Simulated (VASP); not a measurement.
# WS2 (P6_3/mmc) in VASP: further runs, part 2 of 2

VASP 6.6.1.

## Step 3: Relaxation of cell and atoms, PBEsol+D3(BJ), target pressure 20 GPa, at which the enthalpy is minimised

This run uses another cell than the first one, of 13.99 Å³/atom.

INCAR reads:

```
PREC = Accurate
ENCUT = 600
EDIFF = 1E-6
ISMEAR = 0
SIGMA = 0.01
LREAL = False
LASPH = True
NELM = 60
ALGO = Normal
ISIF = 3
LWAVE = False
LCHARG = False
GGA = PS
IVDW = 12
IBRION = 2
NSW = 70
EDIFFG = -0.008
PSTRESS = 200.0
```

KPOINTS reads:

```
Automatic mesh
0
Gamma
  12 12 4
```

POSCAR reads:

```
WS2
1.0
    2.9783342141      0.0000000000      0.0000000000
   -1.4891671071      2.5793130904      0.0000000000
    0.0000000000      0.0000000000     10.9299070290
W S
2 4
Direct
    0.3333333333      0.6666666667      0.7500000000
    0.6666666667      0.3333333333      0.2500000000
    0.3333333333      0.6666666667      0.1086994917
    0.6666666667      0.3333333333      0.6086994917
    0.3333333333      0.6666666667      0.3913005083
    0.6666666667      0.3333333333      0.8913005083
```

Potentials or basis: VASP PAW PBE potentials, release 64 (W_sv, S).

Started as:

```bash
cat potpaw_PBE.64/W_sv/POTCAR potpaw_PBE.64/S/POTCAR > POTCAR
mpirun -np 1 vasp_std > vasp.out
```

OUTCAR:

```text
PREC = Accurate
   ENCUT = 600
   EDIFF = 1E-6
   ISMEAR = 0
   LREAL = False
   LASPH = True
   NELM = 60
   ISIF = 3
   GGA = PS
   IVDW = 12
   IBRION = 2
   NSW = 70
   EDIFFG = -0.008
   PSTRESS = 200.0
 IVDW          = 12

 ion  position               nearest neighbor table
   1  0.333  0.667  0.750-   4 2.31   6 2.31   4 2.31   6 2.31   4 2.31   6 2.31
   2  0.667  0.333  0.250-   3 2.31   5 2.31   3 2.31   5 2.31   3 2.31   5 2.31
   3  0.333  0.667  0.109-   2 2.31   2 2.31   2 2.31
   4  0.667  0.333  0.609-   1 2.31   1 2.31   1 2.31
   5  0.333  0.667  0.391-   2 2.31   2 2.31   2 2.31
   6  0.667  0.333  0.891-   1 2.31   1 2.31   1 2.31

  LATTYP: Found a hexagonal cell.
 ALAT       =     2.9783342141
 C/A-ratio  =     3.6698054158

  Lattice vectors:

 A1 = (   2.9783342141,   0.0000000000,   0.0000000000)
 A2 = (  -1.4891671071,   2.5793130904,   0.0000000000)
 A3 = (   0.0000000000,   0.0000000000,  10.9299070290)

Analysis of symmetry for initial positions (statically):
=====================================================================
 Subroutine PRICEL returns:
 Original cell was already a primitive cell.

 Routine SETGRP: Setting up the symmetry group for a
 hexagonal supercell.

 Subroutine GETGRP returns: Found 24 space group operations
 (whereof 12 operations were pure point group operations)
 out of a pool of 24 trial point group operations.

The static configuration has the point symmetry D_3d.
 The point group associated with its full space group is D_6h.

Analysis of symmetry for dynamics (positions and initial velocities):
=====================================================================
 Subroutine PRICEL returns:
 Original cell was already a primitive cell.

 Routine SETGRP: Setting up the symmetry group for a
 hexagonal supercell.

 Subroutine GETGRP returns: Found 24 space group operations
 (whereof 12 operations were pure point group operations)
 out of a pool of 24 trial point group operations.

The dynamic configuration has the point symmetry D_3d.
 The point group associated with its full space group is D_6h.

 Subroutine INISYM returns: Found 24 space group operations
 (whereof 12 operations are pure point group operations),
 and found     1 'primitive' translations

----------------------------------------------------------------------------------------

                                     Primitive cell

  volume of cell :      83.9642

  direct lattice vectors                    reciprocal lattice vectors
     2.978334214  0.000000000  0.000000000     0.335758155  0.193850061  0.000000000
    -1.489167107  2.579313090  0.000000000     0.000000000  0.387700122  0.000000000
     0.000000000  0.000000000 10.929907029     0.000000000  0.000000000  0.091492087

  length of vectors
     2.978334214  2.978334214 10.929907029     0.387700122  0.387700122  0.091492087

  position of ions in fractional coordinates (direct lattice)
     0.333333333  0.666666667  0.750000000
     0.666666667  0.333333333  0.250000000
     0.333333333  0.666666667  0.108699492
     0.666666667  0.333333333  0.608699492
     0.333333333  0.666666667  0.391300508
     0.666666667  0.333333333  0.891300508

  ion indices of the primitive-cell ions
   primitive index   ion index
                 1           1
                 2           2
                 3           3
                 4           4
                 5           5
                 6           6

----------------------------------------------------------------------------------------

 KPOINTS: Automatic mesh

Automatic generation of k-mesh.
[... 45 lines left out ...]
  0.250000 -0.000000  0.250000     12.000000
  0.333333  0.000000  0.250000     12.000000
 [... further k-points ...]
   k-points           NKPTS =     57   k-points in BZ     NKDIM =     57   number of bands    NBANDS=     31
   number of dos      NEDOS =    301   number of ions     NIONS =      6
   total plane-waves  NPLWV =  51840
   dimension x,y,z NGX =    24 NGY =   24 NGZ =   90
   dimension x,y,z NGXF=    48 NGYF=   48 NGZF=  180
   ions per type =               2   4
   NGX,Y,Z   is equivalent  to a cutoff of  13.40, 13.40, 13.69 a.u.
   NGXF,Y,Z  is equivalent  to a cutoff of  26.79, 26.79, 27.38 a.u.
 SYSTEM =  unknown system
   PREC   = accura    normal or accurate (medium, high low for compatibility)
   ISTART =      0    job   : 0-new  1-cont  2-samecut
   ICHARG =      2    charge: 1-file 2-atom 10-const
   ISPIN  =      1    spin polarized calculation?
   LNONCOLLINEAR =      F non collinear calculations
   LSORBIT =      F    spin-orbit coupling
   LASPH  =      T    aspherical Exc in radial PAW
   ENCUT  =  600.0 eV  44.10 Ry    6.64 a.u.   5.95  5.95 21.83*2*pi/ulx,y,z
   NELM   =     60;   NELMIN=  2; NELMDL= -5     # of ELM steps
   EDIFF  = 0.1E-05   stopping-criterion for ELM
   LREAL  =      F    real-space projection
   EDIFFG = -.8E-02   stopping-criterion for IOM
   NSW    =     70    number of steps for IOM
   IBRION =      2    ionic relax: 0-MD 1-quasi-New 2-CG
   NFREE  =      1    steps in history (QN), initial steepest desc. (CG)
   ISIF   =      3    stress and relaxation
   ISYM   =      2    0-nonsym 1-usesym 2-fastsym
   POTIM  = 0.5000    time-step for ionic-motion
   TEBEG  =    0.0;   TEEND  =   0.0 temperature during run
   PSTRESS=  200.0 pullay stress
   NELECT =      52.0000    total number of electrons
   NUPDOWN=      -1.0000    fix difference up-down
   EMIN   =  10.00;   EMAX   =-10.00  energy-range for DOS
   EFERMI =   0.00;   METHOD = LEGACY
   ISMEAR =     0;   SIGMA  =   0.01  broadening in eV -4-tet -1-fermi 0-gaus
   EFERMI_NEDOS =   21; number of points for ismear=-14 and -15
   IALGO  =     38    algorithm
   IMIX   =      4    mixing-type and parameters
     AMIX     =   0.40;   BMIX     =  1.00
     AMIX_MAG =   1.60;   BMIX_MAG =  1.00
  volume/ion in A,a.u.               =      13.99        94.44
  Fermi-wavevector in a.u.,A,eV,Ry     =   1.395440  2.637000 26.493998  1.947254
  Thomas-Fermi vector in A             =   2.518892
   LORBIT       =      0    0 simple, 1 ext, 2 COOP (PROOUT), +10 PAW based schemes
   GGA     = PS    functional components
   LHFCALC =     F    Hartree Fock is set to
   AEXX    =    0.0000 exact exchange contribution
   IVDW    =    12    specifies the selected vdW correction
   LEPSILON=     F    determine dielectric tensor
   LRPA    =     F    only Hartree local field effects (RPA)
 conjugate gradient relaxation of ions
 non-spin polarized calculation
 Gauss-broadening in eV      SIGMA  =   0.01
  energy-cutoff  :      600.00
  volume of cell :       83.96
 maximum number of plane-waves:      2862
 NGX is ok and might be reduce to    24
   NGX = 11   NGY = 11   NGZ = 43

--------------------------------------- Ionic step        1  -------------------------------------------

 number of electron      52.0000001 magnetization

 Free energy of the ion-electron system (eV)
  ---------------------------------------------------
  ext. energy  EPLUGINS =         0.00000000
  ---------------------------------------------------
  free energy    TOTEN  =       -49.01175747 eV

  energy without entropy =      -49.01175718  energy(sigma->0) =      -49.01175733

------------------------ aborting loop because EDIFF is reached ----------------------------------------

 Edisp (eV)   -2.95873

 E8    (eV) :    -1.9221
[... 37 lines left out ...]
--------------------------------------- Ionic step        2  -------------------------------------------

 number of electron      52.0000008 magnetization

 E-fermi :   9.2374     XC(G=0): -11.9766

 val. band max:        9.0095439291   @ k =   0.0000   0.0000   0.0000
 cond. band min:       9.3165877930   @ k =   0.1667   0.1667   0.0000
 fundamental gap:      0.3070438639
 Fermi energy:         9.2374024743

 k-point     1 :       0.0000    0.0000    0.0000
  band No.  band energies     occupation
      1     -65.5636      2.00000
      2     -65.5635      2.00000
      3     -29.8371      2.00000
      4     -29.8368      2.00000
      5     -29.5597      2.00000
      6     -29.5597      2.00000
[... 894 lines left out ...]
  energy  without entropy=      -52.3896987156  energy(sigma->0) =      -52.38969872

  enthalpy is  TOTEN    =       -41.6053502117 eV   P V=       10.7843485039

[... ionic steps 4 to 7 ...]

--------------------------------------- Ionic step        8  -------------------------------------------

 number of electron      51.9999999 magnetization

------------------------ aborting loop because EDIFF is reached ----------------------------------------
[... 87 lines left out ...]
--------------------------------------- Ionic step       10  -------------------------------------------

 number of electron      51.9999999 magnetization

 Free energy of the ion-electron system (eV)
  ---------------------------------------------------
  ext. energy  EPLUGINS =         0.00000000
  ---------------------------------------------------
  free energy    TOTEN  =       -49.28250101 eV

  energy without entropy =      -49.28246276  energy(sigma->0) =      -49.28248189

 E-fermi :  11.0290     XC(G=0): -12.5059

 val. band max:       11.0119502636   @ k =   0.0000   0.0000   0.2500
 cond. band min:      11.0357738200   @ k =   0.1667   0.1667   0.0000
 fundamental gap:      0.0238235565
 Fermi energy:        11.0290074899

 k-point     1 :       0.0000    0.0000    0.0000
  band No.  band energies     occupation
      1     -63.7607      2.00000
      2     -63.7607      2.00000
      3     -28.1964      2.00000
      4     -28.1956      2.00000
      5     -27.8024      2.00000
      6     -27.8024      2.00000
[... 848 lines left out ...]
  energy  without entropy=      -52.2143988657  energy(sigma->0) =      -52.21441799

  enthalpy is  TOTEN    =       -41.6311806547 eV   P V=       10.5832564604

 reached required accuracy - stopping structural energy minimisation
```

Run time: 18 min. Hardware: 1 thread of Intel Xeon 6975P-C (Granite Rapids), shared host; peak memory 0.34 GiB.

Results:

* Free energy: -52.2144 eV
* Relaxed volume: 14.13 Å³/atom
* Relaxed cell: a = 2.995 Å, b = 2.995 Å, c = 10.912 Å, α = 90.00°, β = 90.00°, γ = 120.00°
* Space group after relaxing (to 0.1 Å): P6_3/mmc (No. 194)
* Energy change on relaxing (the run minimises the enthalpy): -40.7 meV/atom
* Ionic steps: 10
* Pressure after relaxing: 20.0 GPa
* Band gap on the k mesh: zero (bands 26 and 27 overlap by 0.02 eV)
* Dispersion energy per atom: -0.489 eV

Step by step:
```tsv
step	energy change (eV)	largest force (eV/Å)	pressure (GPa)	volume (Å³)
1	0.0000	1.3937	29.51	83.96
2	-0.3685	2.3140	-7.64	94.46
3	-0.4192	0.2499	18.09	86.39
4	-0.4015	0.3096	18.71	86.25
5	-0.3098	0.1470	19.65	85.36
6	-0.2303	0.0198	20.41	84.68
7	-0.2686	0.0738	19.16	84.98
8	-0.2524	0.0324	19.71	84.85
9	-0.2288	0.0548	20.51	84.66
10	-0.2440	0.0003	20.01	84.78
```

Final structure:
```
CELL_PARAMETERS angstrom
2.99523 0.00000 0.00000
-1.49762 2.59395 0.00000
0.00000 0.00000 10.91209
ATOMIC_POSITIONS crystal
W 0.33333 0.66667 0.75000
W 0.66667 0.33333 0.25000
S 0.33333 0.66667 0.10460
S 0.66667 0.33333 0.60460
S 0.33333 0.66667 0.39540
S 0.66667 0.33333 0.89540
```

Caveat: the cell is relaxed towards a set pressure, so the run minimises the enthalpy, not the energy; the PAW data sets were made with another functional, which shifts forces and pressure a little; spin-orbit coupling is left out, which moves the levels of the heavy elements.

## Step 4: Relaxation of cell and atoms, PBEsol+D3(BJ), target pressure -2 GPa, at which the enthalpy is minimised

This run uses another cell than the first one, of 16.81 Å³/atom.

INCAR reads:

```
SYSTEM = WS2
  PREC = Accurate
  ENCUT = 600
  EDIFF = 1E-6
  ISMEAR = 0
  SIGMA = 0.02
  LREAL = .FALSE.
  LASPH = .TRUE.
  NELM = 60
  ALGO = Normal
  ISIF = 3
  LWAVE = .FALSE.
  LCHARG = .FALSE.
  GGA = PS
  IVDW = 12
  IBRION = 2
  NSW = 70
  EDIFFG = -0.008
  PSTRESS = -20.0
```

KPOINTS reads:

```
Automatic mesh
0
G
  12 12 4
  0 0 0
```

POSCAR reads:

```
WS2
1.0
    3.1347470427      0.0000000000      0.0000000000
   -1.5673735213      2.7147705734      0.0000000000
    0.0000000000      0.0000000000     11.8490048942
W S
2 4
Direct
    0.3333333333      0.6666666667      0.7499973290
    0.6666666667      0.3333333333      0.2500026710
    0.3333333333      0.6666666667      0.1164676246
    0.6666666667      0.3333333333      0.6164625732
    0.3333333333      0.6666666667      0.3835374268
    0.6666666667      0.3333333333      0.8835323754
```

Started as:

```bash
cat potpaw_PBE.64/W_sv/POTCAR potpaw_PBE.64/S/POTCAR > POTCAR
mpirun -np 1 vasp_std > vasp.out
```

Wall time 19 min (1 thread of AMD EPYC 9R45 (Zen 5), shared host); peak memory 0.39 GiB.

It converged, with:

| Item | Value |
| --- | --- |
| Free energy | -52.9249 eV |
| Relaxed volume | 17.08 Å³/atom |
| Relaxed cell | a = 3.132 Å, b = 3.132 Å, c = 12.056 Å, α = 90.00°, β = 90.00°, γ = 120.00° |
| Space group after relaxing (to 0.1 Å) | P6_3/mmc (No. 194) |
| Energy change on relaxing (the run minimises the enthalpy) | +0.6 meV/atom |
| Ionic steps | 12 |
| Pressure after relaxing | -2.0 GPa |
| Band gap on the k mesh | 0.83 eV (least direct gap 1.88 eV) |
| Dispersion energy per atom | -0.401 eV |

Step by step:
```
step  energy change (eV)  largest force (eV/Å)  pressure (GPa)  volume (Å³)
   1              0.0000                0.3184           -3.29       100.84
   2             -0.0051                0.3917            2.16        98.88
   3             -0.0140                0.0934           -1.59       100.19
   4             -0.0122                0.0710           -1.70       100.57
   5             -0.0054                0.0185           -1.97       101.47
   6              0.0180                0.0836           -2.40       103.27
   7              0.0034                0.0299           -2.16       102.27
   8              0.0037                0.0034           -2.10       102.44
   9              0.0043                0.0153           -2.09       102.50
  10              0.0042                0.0136           -2.09       102.49
  11              0.0028                0.0202           -1.84       102.38
  12              0.0037                0.0019           -2.00       102.45
```

Final structure:
```
CELL_PARAMETERS angstrom
3.13248 0.00000 0.00000
-1.56624 2.71281 0.00000
0.00000 0.00000 12.05624
ATOMIC_POSITIONS crystal
W 0.33333 0.66667 0.75000
W 0.66667 0.33333 0.25000
S 0.33333 0.66667 0.11972
S 0.66667 0.33333 0.61972
S 0.33333 0.66667 0.38028
S 0.66667 0.33333 0.88028
```

Levels at points of the mesh, in eV from the valence-band top:
```tsv
k point	band 24	band 25	band 26	band 27	band 28	band 29
(0.00, 0.00, 0.00)	-1.41	-1.40	0.00	2.30	2.30	2.31
(0.50, 0.00, 0.00)	-1.85	-1.75	-1.62	2.34	2.40	2.53
(0.00, 0.00, 0.50)	-2.25	-0.32	-0.32	2.28	2.28	2.28
(0.50, 0.00, 0.50)	-1.88	-1.71	-1.71	2.36	2.36	2.78
```

Caveat: the cell is relaxed towards a set pressure, so the run minimises the enthalpy, not the energy; the PAW data sets were made with another functional, which shifts forces and pressure a little; spin-orbit coupling is left out, which moves the levels of the heavy elements. A k mesh can miss the band edges.

## Step 5: The runs side by side

| cell | smearing | gap on the mesh (eV) | pressure (GPa) |
| --- | --- | --- | --- |
| relaxed to 40 GPa from a = 2.915, b = 2.915, c = 10.613 Å, angles 90.0, 90.0, 120.0°, 6 atoms, atomic positions A | gaussian 0.1 eV | none | 40.0 |
| relaxed to 20 GPa from a = 2.978, b = 2.978, c = 10.930 Å, angles 90.0, 90.0, 120.0°, 6 atoms, atomic positions B | gaussian 0.01 eV | none | 20.0 |
| relaxed to -2 GPa from a = 3.135, b = 3.135, c = 11.849 Å, angles 90.0, 90.0, 120.0°, 6 atoms, atomic positions C | gaussian 0.02 eV | 0.83 | -2.0 |

Alike in all rows: task relaxation of cell and atoms; level PBEsol+D3(BJ); potentials or basis VASP PAW PBE potentials, release 64 (W_sv, S); no spin polarisation; k mesh 12 × 12 × 4; cutoff (eV) 600.

Caveats: the cell is relaxed towards a set pressure, so the run minimises the enthalpy, not the energy; the PAW data sets were made with another functional, which shifts forces and pressure a little; spin-orbit coupling is left out, which moves the levels of the heavy elements.

Absolute energies hang on the potentials; compare differences alone.

The gap in the log of VASP goes by the Fermi energy; the results here count the filled bands.